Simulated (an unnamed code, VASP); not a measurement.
## MgO in VASP and in the unnamed code

```
Mg O
1.0
     4.16071    0.00000    0.00000
     0.00000   -4.16071    0.00000
     0.00000    0.00000   -4.16071
Mg O
4 4
Direct
  0.00000 0.00000 0.04999
  0.50000 0.50000 0.00000
  0.50000 0.00000 0.50000
  0.00000 0.50000 0.50000
  0.50000 0.00000 0.00000
  0.00000 0.50000 0.00000
  0.00000 0.00000 0.50000
  0.50000 0.50000 0.50000
```

Alike in both runs: task single point; functional LDA; k mesh 6 × 6 × 6; occupations gaussian, width 0.05 eV; no spin polarisation.

|  | VASP | unnamed code |
| --- | --- | --- |
| version | VASP 6.6.1 | unnamed code |
| potentials or method | VASP PAW LDA potentials, release 64 (Mg, O), cutoff 520 eV | scalar-relativistic, plane waves, PAW |
| valence electrons in the cell | 32 | 64 |

```csv
,VASP,unnamed code,unnamed code less VASP
gap on the k mesh at the Fermi level (eV),5.02,5.02,+0.004
least direct gap on the mesh (eV),5.02,5.02,+0.004
pressure (GPa),-0.3,1.5,+1.78
"traceless stress, the component that is largest in VASP (GPa)",2.89,2.78,-0.106
rms of the force components (eV/Å),0.616,0.598,-0.0175
```

LDA's correlation is that of Perdew and Zunger in VASP and of Perdew and Wang (1992) in the unnamed code. Atom by atom the forces differ by 0.018 eV/Å (rms over components). VASP's potentials hold 32 valence electrons a cell and the unnamed code's 64, so a difference there can come from the potentials and not from the codes.

Time and hardware:

- unnamed code: 9.2 s of wall time on 2 threads of an Arm Neoverse N1, started by `dft run input.yaml --threads 2 --pin off --max-ram 4096MiB --backend cpu --events-out ev --progress --plain --runs-dir out`.

Each run was timed once on a shared host, so it is rough. A time includes anything else that the run computed. The unnamed code was a development build.
